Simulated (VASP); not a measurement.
# AlCu3 (Pmmn) in VASP: a series of runs

AlCu3 is run at these levels: PBEsol; tasks: single point.

Everything below comes from runs of VASP 6.6.1. Logs are shortened: lines on timing, memory, paths and dates and some standing lists are left out, and cuts for length are marked.

### Step 1. The cell of the first run

Symmetry: Pmmn, No. 59, orthorhombic system. The conventional cell has a = 4.067 Å, b = 4.977 Å, c = 4.354 Å, α = 90.00°, β = 90.00°, γ = 90.00°. Within 3.3 Å of Al (site symmetry mm2) lie 12 Cu at 2.49 to 2.51 Å. Cu (site symmetry mm2) has 4 Al at 2.49 Å and 8 Cu at 2.49 to 2.52 Å within 3.3 Å. Within 3.3 Å of Cu (site symmetry m) lie 8 Cu at 2.48 to 2.52 Å and 4 Al at 2.50 to 2.51 Å.

### Step 2. Single point, PBEsol

INCAR

```
PREC     = Accurate       # precision mode
ENCUT    = 520            # plane-wave cutoff, eV
EDIFF    = 1E-6           # SCF threshold, eV
ISMEAR   = 0              # smearing method
SIGMA    = 0.1            # smearing width, eV
LREAL    = F              # projectors in reciprocal space
LASPH    = T              # aspherical terms in the spheres
NELM     = 100            # most SCF steps
ALGO     = Fast           # electronic algorithm
ISIF     = 2              # what is computed and relaxed
LWAVE    = F              # write WAVECAR
LCHARG   = F              # write CHGCAR
GGA      = PS             # functional
NBANDS   = 46             # bands
```

KPOINTS

```
Automatic mesh
0
Gamma
  8 8 8
```

POSCAR

```
AlCu3
1.0
    4.0672655417      0.0000000000      0.0000000000
    0.0000000000      4.9774754444      0.0000000000
    0.0000000000      0.0000000000      4.3539237012
Al Cu
2 6
Direct
    0.0000000000      0.0000000000      0.6638041459
    0.5000000000      0.5000000000      0.3361958541
    0.0000000000      0.5000000000      0.6672544052
    0.5000000000      0.0000000000      0.3327455948
    0.0000000000      0.2509066340      0.1636718407
    0.0000000000      0.7490933660      0.1636718407
    0.5000000000      0.2490933660      0.8363281593
    0.5000000000      0.7509066340      0.8363281593
```

Potentials or basis: VASP PAW PBE potentials, release 64 (Al, Cu).

Command:

```sh
cat potpaw_PBE.64/Al/POTCAR potpaw_PBE.64/Cu/POTCAR > POTCAR
mpirun -np 1 vasp_std > vasp.out
```

OUTCAR:

```text
PREC = Accurate
   ENCUT = 520
   EDIFF = 1E-6
   ISMEAR = 0
   LREAL = F
   LASPH = T
   NELM = 100
   ISIF = 2
   GGA = PS

 ion  position               nearest neighbor table
   1  0.000  0.000  0.664-   3 2.49   3 2.49   4 2.49   4 2.49   7 2.50   8 2.50   7 2.50   8 2.50
                             5 2.51   6 2.51   5 2.51   6 2.51
   2  0.500  0.500  0.336-   4 2.49   4 2.49   3 2.49   3 2.49   5 2.50   6 2.50   5 2.50   6 2.50
                             7 2.51   8 2.51   7 2.51   8 2.51
   3  0.000  0.500  0.667-   1 2.49   1 2.49   6 2.49   5 2.49   2 2.49   2 2.49   7 2.50   8 2.50
                             7 2.50   8 2.50   5 2.52   6 2.52
   4  0.500  0.000  0.333-   2 2.49   2 2.49   8 2.49   7 2.49   1 2.49   1 2.49   5 2.50   6 2.50
                             5 2.50   6 2.50   7 2.52   8 2.52
   5  0.000  0.251  0.164-   6 2.48   7 2.48   7 2.48   3 2.49   2 2.50   2 2.50   4 2.50   4 2.50
                             6 2.50   1 2.51   1 2.51   3 2.52
   6  0.000  0.749  0.164-   5 2.48   8 2.48   8 2.48   3 2.49   2 2.50   2 2.50   4 2.50   4 2.50
                             5 2.50   1 2.51   1 2.51   3 2.52
   7  0.500  0.249  0.836-   8 2.48   5 2.48   5 2.48   4 2.49   1 2.50   1 2.50   3 2.50   3 2.50
                             8 2.50   2 2.51   2 2.51   4 2.52
   8  0.500  0.751  0.836-   7 2.48   6 2.48   6 2.48   4 2.49   1 2.50   1 2.50   3 2.50   3 2.50
                             7 2.50   2 2.51   2 2.51   4 2.52

  LATTYP: Found a simple orthorhombic cell.
 ALAT       =     4.0672655417
 B/A-ratio  =     1.0704793323
 C/A-ratio  =     1.2237891511

  Lattice vectors:

 A1 = (  -4.0672655417,   0.0000000000,   0.0000000000)
 A2 = (   0.0000000000,   0.0000000000,   4.3539237012)
 A3 = (   0.0000000000,   4.9774754444,   0.0000000000)

Analysis of symmetry for initial positions (statically):
=====================================================================
 Subroutine PRICEL returns:
 Original cell was already a primitive cell.

 Routine SETGRP: Setting up the symmetry group for a
 simple orthorhombic supercell.

 Subroutine GETGRP returns: Found  8 space group operations
 (whereof  4 operations were pure point group operations)
 out of a pool of  8 trial point group operations.

The static configuration has the point symmetry C_2v.
 The point group associated with its full space group is D_2h.

Analysis of symmetry for dynamics (positions and initial velocities):
=====================================================================
 Subroutine PRICEL returns:
 Original cell was already a primitive cell.

 Routine SETGRP: Setting up the symmetry group for a
 simple orthorhombic supercell.

 Subroutine GETGRP returns: Found  8 space group operations
 (whereof  4 operations were pure point group operations)
 out of a pool of  8 trial point group operations.

The dynamic configuration has the point symmetry C_2v.
 The point group associated with its full space group is D_2h.

 Subroutine INISYM returns: Found  8 space group operations
 (whereof  4 operations are pure point group operations),
 and found     1 'primitive' translations

----------------------------------------------------------------------------------------

                                     Primitive cell

  volume of cell :      88.1439

  direct lattice vectors                    reciprocal lattice vectors
     4.067265542  0.000000000  0.000000000     0.245865432  0.000000000  0.000000000
     0.000000000  4.977475444  0.000000000     0.000000000  0.200905059  0.000000000
     0.000000000  0.000000000  4.353923701     0.000000000  0.000000000  0.229677888

  length of vectors
     4.067265542  4.977475444  4.353923701     0.245865432  0.200905059  0.229677888

  position of ions in fractional coordinates (direct lattice)
     0.000000000  0.000000000  0.663804146
     0.500000000  0.500000000  0.336195854
     0.000000000  0.500000000  0.667254405
     0.500000000  0.000000000  0.332745595
     0.000000000  0.250906634  0.163671841
     0.000000000  0.749093366  0.163671841
     0.500000000  0.249093366  0.836328159
     0.500000000  0.750906634  0.836328159

  ion indices of the primitive-cell ions
   primitive index   ion index
                 1           1
                 2           2
                 3           3
                 4           4
                 5           5
                 6           6
                 7           7
                 8           8

----------------------------------------------------------------------------------------

 KPOINTS: Automatic mesh

Automatic generation of k-mesh.
 Grid dimensions read from file:
 generate k-points for:    8    8    8

 Generating k-lattice:

  Cartesian coordinates                     Fractional coordinates (reciprocal lattice)
     0.030733179  0.000000000  0.000000000     0.125000000  0.000000000  0.000000000
     0.000000000  0.025113132  0.000000000     0.000000000  0.125000000  0.000000000
     0.000000000  0.000000000  0.028709736     0.000000000  0.000000000  0.125000000

  Length of vectors
     0.030733179  0.025113132  0.028709736

  Shift w.r.t. Gamma in fractional coordinates (k-lattice)
     0.000000000  0.000000000  0.000000000

 Subroutine IBZKPT returns following result:
 ===========================================

 Found    125 irreducible k-points:

 Following reciprocal coordinates:
            Coordinates               Weight
  0.000000  0.000000  0.000000      1.000000
  0.125000  0.000000  0.000000      2.000000
  0.250000  0.000000  0.000000      2.000000
  0.375000  0.000000  0.000000      2.000000
  0.500000  0.000000  0.000000      1.000000
  0.000000  0.125000  0.000000      2.000000
[... 16 lines left out ...]
  0.250000  0.500000  0.000000      2.000000
  0.375000  0.500000  0.000000      2.000000
 [... further k-points ...]
   k-points           NKPTS =    125   k-points in BZ     NKDIM =    125   number of bands    NBANDS=     46
   number of dos      NEDOS =    301   number of ions     NIONS =      8
   total plane-waves  NPLWV =  38400
   dimension x,y,z NGX =    30 NGY =   40 NGZ =   32
   dimension x,y,z NGXF=    60 NGYF=   80 NGZF=   64
   ions per type =               2   6
   NGX,Y,Z   is equivalent  to a cutoff of  12.26, 13.36, 12.22 a.u.
   NGXF,Y,Z  is equivalent  to a cutoff of  24.52, 26.72, 24.44 a.u.
 SYSTEM =  unknown system
   PREC   = accura    normal or accurate (medium, high low for compatibility)
   ISTART =      0    job   : 0-new  1-cont  2-samecut
   ICHARG =      2    charge: 1-file 2-atom 10-const
   ISPIN  =      1    spin polarized calculation?
   LNONCOLLINEAR =      F non collinear calculations
   LSORBIT =      F    spin-orbit coupling
   LASPH  =      T    aspherical Exc in radial PAW
   ENCUT  =  520.0 eV  38.22 Ry    6.18 a.u.   7.56  9.25  8.10*2*pi/ulx,y,z
   NELM   =    100;   NELMIN=  2; NELMDL= -5     # of ELM steps
   EDIFF  = 0.1E-05   stopping-criterion for ELM
   LREAL  =      F    real-space projection
   EDIFFG = 0.1E-04   stopping-criterion for IOM
   NSW    =      0    number of steps for IOM
   IBRION =     -1    ionic relax: 0-MD 1-quasi-New 2-CG
   NFREE  =      0    steps in history (QN), initial steepest desc. (CG)
   ISIF   =      2    stress and relaxation
   ISYM   =      2    0-nonsym 1-usesym 2-fastsym
   POTIM  = 0.5000    time-step for ionic-motion
   TEBEG  =    0.0;   TEEND  =   0.0 temperature during run
   PSTRESS=    0.0 pullay stress
   NELECT =      72.0000    total number of electrons
   NUPDOWN=      -1.0000    fix difference up-down
   EMIN   =  10.00;   EMAX   =-10.00  energy-range for DOS
   EFERMI =   0.00;   METHOD = LEGACY
   ISMEAR =     0;   SIGMA  =   0.10  broadening in eV -4-tet -1-fermi 0-gaus
   EFERMI_NEDOS =   21; number of points for ismear=-14 and -15
   IALGO  =     68    algorithm
   IMIX   =      4    mixing-type and parameters
     AMIX     =   0.40;   BMIX     =  1.00
     AMIX_MAG =   1.60;   BMIX_MAG =  1.00
  volume/ion in A,a.u.               =      11.02        74.35
  Fermi-wavevector in a.u.,A,eV,Ry     =   1.530341  2.891925 31.864071  2.341943
  Thomas-Fermi vector in A             =   2.637837
   LORBIT       =      0    0 simple, 1 ext, 2 COOP (PROOUT), +10 PAW based schemes
   GGA     = PS    functional components
   LHFCALC =     F    Hartree Fock is set to
   AEXX    =    0.0000 exact exchange contribution
   IVDW    =     0    specifies the selected vdW correction
   LEPSILON=     F    determine dielectric tensor
   LRPA    =     F    only Hartree local field effects (RPA)
 non-spin polarized calculation
 RMM-DIIS sequential band-by-band and
 Gauss-broadening in eV      SIGMA  =   0.10
  energy-cutoff  :      520.00
  volume of cell :       88.14
 maximum number of plane-waves:      2400
   NGX = 15   NGY = 19   NGZ = 17

 number of electron      72.0000052 magnetization

 Free energy of the ion-electron system (eV)
  ---------------------------------------------------
  ext. energy  EPLUGINS =         0.00000000
  ---------------------------------------------------
  free energy    TOTEN  =       -35.30149214 eV

  energy without entropy =      -35.28961275  energy(sigma->0) =      -35.29555244

 E-fermi :   9.7289     XC(G=0): -12.9546

 val. band max:        9.7118995669   @ k =   0.2500   0.0000   0.3750
 cond. band min:       9.7293551160   @ k =   0.0000   0.3750   0.0000
 fundamental gap:      0.0174555491
 Fermi energy:         9.7289440078

 k-point     1 :       0.0000    0.0000    0.0000
  band No.  band energies     occupation
      1      -1.6395      2.00000
      2       2.9060      2.00000
      3       3.3544      2.00000
      4       4.0390      2.00000
      5       4.3396      2.00000
      6       4.4364      2.00000
[... 38 lines left out ...]
     45      15.7996      0.00000
     46      16.3634      0.00000

 k-point     2 :       0.1250    0.0000    0.0000
  band No.  band energies     occupation
      1      -1.4932      2.00000
      2       2.8549      2.00000
      3       3.4483      2.00000
      4       3.9976      2.00000
      5       4.2833      2.00000
      6       4.3923      2.00000
[... 38 lines left out ...]
     45      15.3584      0.00000
     46      16.9371      0.00000

 k-point     3 :       0.2500    0.0000    0.0000
  band No.  band energies     occupation
      1      -1.0596      2.00000
      2       2.5134      2.00000
      3       3.7146      2.00000
      4       3.7378      2.00000
      5       4.2382      2.00000
      6       4.3288      2.00000
[... 38 lines left out ...]
     45      15.2054      0.00000
     46      17.7678      0.00000

 k-point     4 :       0.3750    0.0000    0.0000
  band No.  band energies     occupation
      1      -0.3570      2.00000
      2       1.6268      2.00000
      3       3.6653      2.00000
      4       4.0118      2.00000
      5       4.1056      2.00000
      6       4.2691      2.00000
[... 920 lines left out ...]
     45      16.4534      0.00000
     46      16.4534      0.00000

 k-point    23 :       0.2500    0.5000    0.0000
  band No.  band energies     occupation
      1       0.4171      2.00000
      2       0.4171      2.00000
      3       3.6185      2.00000
      4       3.6185      2.00000
      5       4.5245      2.00000
      6       4.5245      2.00000
[... 38 lines left out ...]
     45      15.7297      0.00000
     46      15.7297      0.00000

 k-point    24 :       0.3750    0.5000    0.0000
  band No.  band energies     occupation
      1       1.0609      2.00000
      2       1.0609      2.00000
      3       2.8497      2.00000
      4       2.8497      2.00000
      5       4.5741      2.00000
      6       4.5741      2.00000
[... 38 lines left out ...]
     45      17.3637      0.00000
     46      17.3647      0.00000

 [... further k-points ...]

------------------------ aborting loop because EDIFF is reached ----------------------------------------

  FORCE on cell =-STRESS in cart. coord.  units (eV):
  Direction    XX          YY          ZZ          XY          YZ          ZX
  --------------------------------------------------------------------------------------
  -------------------------------------------------------------------------------------
  Total        8.5769694      8.5654433      8.5727635      0.0000000      0.0000000      0.0000000
  in kB      155.9021046    155.6925960    155.8256546      0.0000000      0.0000000      0.0000000
  external PRESSURE =     155.8067851 kB  Pullay stress =       0.0000000 kB

 VOLUME and BASIS-vectors are now :
 -----------------------------------------------------------------------------
  energy-cutoff  :      520.00
  volume of cell :       88.14
      direct lattice vectors                 reciprocal lattice vectors
     4.067265542  0.000000000  0.000000000     0.245865432  0.000000000  0.000000000
     0.000000000  4.977475444  0.000000000     0.000000000  0.200905059  0.000000000
     0.000000000  0.000000000  4.353923701     0.000000000  0.000000000  0.229677888

 POSITION                                       TOTAL-FORCE (eV/Angst)
 -----------------------------------------------------------------------------------
      0.00000      0.00000      2.89015         0.000000      0.000000      0.000710
      2.03363      2.48874      1.46377         0.000000      0.000000     -0.000710
      0.00000      2.48874      2.90517         0.000000      0.000000     -0.004108
      2.03363      0.00000      1.44875         0.000000      0.000000      0.004108
      0.00000      1.24888      0.71261         0.000000     -0.003536     -0.002432
      0.00000      3.72859      0.71261         0.000000      0.003536     -0.002432
      2.03363      1.23986      3.64131         0.000000      0.003536      0.002432
      2.03363      3.73762      3.64131         0.000000     -0.003536      0.002432
 -----------------------------------------------------------------------------------
    total drift:                                0.000000     -0.000000     -0.000000

  FREE ENERGIE OF THE ION-ELECTRON SYSTEM (eV)
  ---------------------------------------------------
  free  energy   TOTEN  =       -35.3014921354 eV

  energy  without entropy=      -35.2896127486  energy(sigma->0) =      -35.29555244
```

Wall time 14 min (1 thread of Intel Xeon 8259CL, shared host); peak memory 0.46 GiB.

What came out:

* Free energy: -35.3015 eV
* Pressure: 15.6 GPa
* Largest force: 0.004 eV/Å
* Band gap on the k mesh: zero (bands 36 and 37 overlap by 4.26 eV)

Forces in eV/Å, atoms in the order of the input:
```
Al   0.000  0.000  0.001
Al   0.000  0.000 -0.001
Cu   0.000  0.000 -0.004
Cu   0.000  0.000  0.004
Cu   0.000 -0.004 -0.002
Cu   0.000  0.004 -0.002
Cu   0.000  0.004  0.002
Cu   0.000 -0.004  0.002
```

Caveat: the cell stands under pressure; the PAW data sets were made with another functional, which shifts forces and pressure a little.

### Step 3. Single point, PBEsol

This run uses another cell than the first one, of 11.40 Å³/atom.

INCAR

```
PREC = Accurate ; ENCUT = 520
EDIFF = 1E-7 ; ISMEAR = 0
SIGMA = 0.1 ; LREAL = F
LASPH = T ; NELM = 80
ALGO = Fast ; ISIF = 2
LWAVE = F ; LCHARG = F
GGA = PS ; NBANDS = 46
```

KPOINTS is that of step 2.

POSCAR

```
AlCu3
1.0
    4.1126405647      0.0000000000      0.0000000000
    0.0000000000      5.0368219529      0.0000000000
    0.0000000000      0.0000000000      4.4034505466
Al Cu
2 6
Direct
    0.0000000000      0.0000000000      0.6640232940
    0.5000000000      0.5000000000      0.3359767060
    0.0000000000      0.5000000000      0.6676438272
    0.5000000000      0.0000000000      0.3323561728
    0.0000000000      0.2509531574      0.1637892541
    0.0000000000      0.7490468426      0.1637892541
    0.5000000000      0.2490468426      0.8362107459
    0.5000000000      0.7509531574      0.8362107459
```

Potentials or basis: VASP PAW PBE potentials, release 64 (Al, Cu).

Command:

```sh
cat potpaw_PBE.64/Al/POTCAR potpaw_PBE.64/Cu/POTCAR > POTCAR
mpirun -np 1 vasp_std > vasp.out
```

Wall time 16 min (1 thread of Intel Xeon 8259CL, shared host); peak memory 0.48 GiB.

It converged, with:

```
Free energy            : -35.5320 eV
Pressure               : 8.6 GPa
Band gap on the k mesh : zero (bands 36 and 37 overlap by 4.18 eV)
```

Forces on the atoms (eV/Å):
```
Al   0.000  0.000  0.001
Al   0.000  0.000 -0.001
Cu   0.000  0.000 -0.003
Cu   0.000  0.000  0.003
Cu   0.000 -0.003  0.000
Cu   0.000  0.003  0.000
Cu   0.000  0.003  0.000
Cu   0.000 -0.003  0.000
```

Levels at points of the mesh, in eV from the Fermi level:
```tsv
k point	band 32	band 33	band 34	band 35	band 36	band 37	band 38	band 39	band 40	band 41
(0.00, 0.00, 0.00)	-2.41	-2.30	-1.73	-1.27	-0.32	1.84	3.40	3.75	4.11	4.30
(0.50, 0.00, 0.00)	-2.39	-1.35	-1.35	-0.86	-0.86	-0.60	-0.60	2.74	2.74	5.45
(0.00, 0.50, 0.00)	-2.56	-0.28	-0.28	0.28	0.28	0.82	0.82	2.34	2.34	3.77
(0.50, 0.50, 0.00)	-2.44	-2.42	-2.42	0.92	0.92	1.12	1.12	3.26	3.26	3.37
(0.00, 0.00, 0.50)	-2.29	-1.68	-1.38	-0.49	0.05	0.59	1.07	1.98	3.06	5.28
(0.50, 0.00, 0.50)	-2.38	-2.36	-2.36	-1.35	-1.35	-1.02	-1.02	2.79	2.79	2.86
(0.00, 0.50, 0.50)	-2.62	-2.36	-2.36	2.21	2.21	2.58	2.58	2.67	2.67	3.67
(0.50, 0.50, 0.50)	-2.47	-2.38	-2.38	-2.07	-2.07	-1.98	-1.98	6.97	6.97	7.53
```

Caveat: the cell stands under pressure; the PAW data sets were made with another functional, which shifts forces and pressure a little.

(Part 1 of 2 ends here.)
